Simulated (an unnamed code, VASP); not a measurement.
## Two plane-wave programs on NbP

```xyz
2
Lattice="3.1096 0.0000 0.0000 -1.5548 2.6930 0.0000 0.0000 0.0000 3.0029" Properties=species:S:1:pos:R:3 pbc="T T T"
Nb    1.5548    0.8977    0.0000
P     0.0000    1.7953    1.5015
```

Alike in both runs: task relaxation of cell and atoms; functional PBE; k mesh 6 × 6 × 6; occupations gaussian, width 0.1 eV; no spin polarisation.

|  | VASP | unnamed code |
| --- | --- | --- |
| version | VASP 6.6.1 | unnamed code |
| potentials or method | VASP PAW PBE potentials, release 64 (Nb_sv, P), cutoff 500 eV | scalar-relativistic, plane waves, PAW |
| valence electrons in the cell | 18 | 18 |

```tsv
	VASP	unnamed code	unnamed code less VASP
gap on the k mesh at the Fermi level, each at its own relaxed structure (eV)	none	none	-
relaxed volume (Å³/atom)	16.04	16.06	+0.023
relaxed cell length with the largest relative difference (Å)	3.316	3.322	+0.0056
```

A gap of «none» marks a metal or a gap that the smearing closes.

The k mesh is coarse, so the values compare programs but aren't converged. Noted on VASP's run: the volume moved by over 15 %.

Cost of the runs:

|  | VASP | unnamed code |
| --- | --- | --- |
| wall time | not given | 9.6 s |
| run on | 1 core | 1 thread |
| processor | Intel Xeon Platinum 8488C (Sapphire Rapids) | Arm Neoverse V1 |
| launch command | `mpirun -np 1 vasp_std > vasp.out` | `dft run input.yaml --threads 1 --pin off --max-ram 2560MiB --backend cpu --events-out ev --progress --plain --runs-dir out` |

Each run was timed once on a host shared with other jobs, which can slow it. The unnamed code's time covers its whole relaxation, of 7 steps. The unnamed code was a development build. These times show the scale of the cost.
